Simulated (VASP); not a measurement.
The system is Al2O3.

```
CELL_PARAMETERS angstrom
4.61378 0.00000 0.00000
0.00000 9.56328 0.00000
0.00000 0.00000 3.11986
ATOMIC_POSITIONS crystal
Al 0.98298 0.82457 0.00000
Al 0.01702 0.17543 0.00000
Al 0.48297 0.67543 0.50000
Al 0.51702 0.32457 0.50000
O 0.50000 0.50000 0.50000
O 0.12363 0.75305 0.50000
O 0.37637 0.25305 0.00000
O 0.62364 0.74695 0.00000
O 0.00000 0.00000 0.00000
O 0.87636 0.24695 0.50000
```

- Program: VASP 6.6.1
- Task: relaxation of cell and atoms
- Functional: PBEsol
- Potentials or basis: VASP PAW PBE potentials, release 64 (Al, O)
- Cutoff: 800 eV
- k mesh: 6 × 3 × 9
- Occupations: fermi-dirac, width 0.05 eV
- Spin: no spin polarisation

At the start: pressure -2.4 GPa; volume 13.77 Å³/atom.

How do energy, volume and symmetry change on relaxing?

Over 47 steps the energy falls by 19.3 meV/atom and the volume is 13.62 Å³/atom (-1.0 %); space group Pnnm (No. 58, to 0.1 Å) before and after.

Step by step:
| step | energy change (eV) | largest force (eV/Å) | pressure (GPa) | volume (Å³) |
| --- | --- | --- | --- | --- |
| 1 | 0.0000 | 0.1719 | -2.44 | 137.66 |
| 3 | -0.0502 | 0.2549 | 0.73 | 134.54 |
| 5 | -0.0719 | 0.2799 | 0.99 | 134.59 |
| 7 | -0.0802 | 0.0983 | -0.10 | 135.44 |
| 9 | -0.0886 | 0.2047 | -0.11 | 135.78 |
| 11 | -0.0952 | 0.0770 | -0.03 | 135.84 |
| 13 | -0.0958 | 0.0693 | 0.01 | 135.86 |
| 15 | -0.0969 | 0.1828 | -0.12 | 135.89 |
| 17 | -0.0973 | 0.1495 | -0.09 | 135.88 |
| 19 | -0.1004 | 0.1327 | 0.03 | 135.81 |
| 21 | -0.1085 | 0.1181 | 0.50 | 135.52 |
| 23 | -0.1100 | 0.1562 | 0.79 | 135.33 |
| 25 | -0.1157 | 0.1373 | 0.45 | 135.72 |
| 27 | -0.1216 | 0.2232 | -0.24 | 136.52 |
| 29 | -0.1328 | 0.2073 | -0.65 | 137.07 |
| 31 | -0.1590 | 0.1926 | 0.80 | 136.47 |
| 33 | -0.1637 | 0.2146 | 0.93 | 136.44 |
| 35 | -0.1821 | 0.1952 | -0.32 | 137.15 |
| 37 | -0.1874 | 0.0845 | -0.30 | 137.02 |
| 39 | -0.1904 | 0.1139 | 0.18 | 136.31 |
| 41 | -0.1927 | 0.0682 | 0.14 | 136.22 |
| 43 | -0.1932 | 0.0266 | -0.10 | 136.37 |
| 45 | -0.1933 | 0.0133 | -0.02 | 136.28 |
| 47 | -0.1933 | 0.0096 | 0.02 | 136.24 |

Final structure:
```
Al O
1.0
     4.68231    0.00000    0.00000
     0.00000    9.68009    0.00000
     0.00000    0.00000    3.00575
Al O
4 6
Direct
  0.06201 0.82911 0.00000
  0.93799 0.17089 0.00000
  0.56201 0.67089 0.50000
  0.43799 0.32911 0.50000
  0.50000 0.50000 0.50000
  0.23669 0.77092 0.50000
  0.26331 0.27092 0.00000
  0.73669 0.72908 0.00000
  0.00000 0.00000 0.00000
  0.76331 0.22908 0.50000
```

Caveat: the PAW data sets were made with another functional, which shifts forces and pressure a little.

Timing: the PBEsol cell relaxation behind this (10 atoms in its input) took 26 min (wall time) on 4 MPI ranks of Intel Xeon 6975P-C (Granite Rapids). Launch command: `mpirun -np 4 vasp_std > vasp.out`. The host was shared with other jobs, which can slow a run.
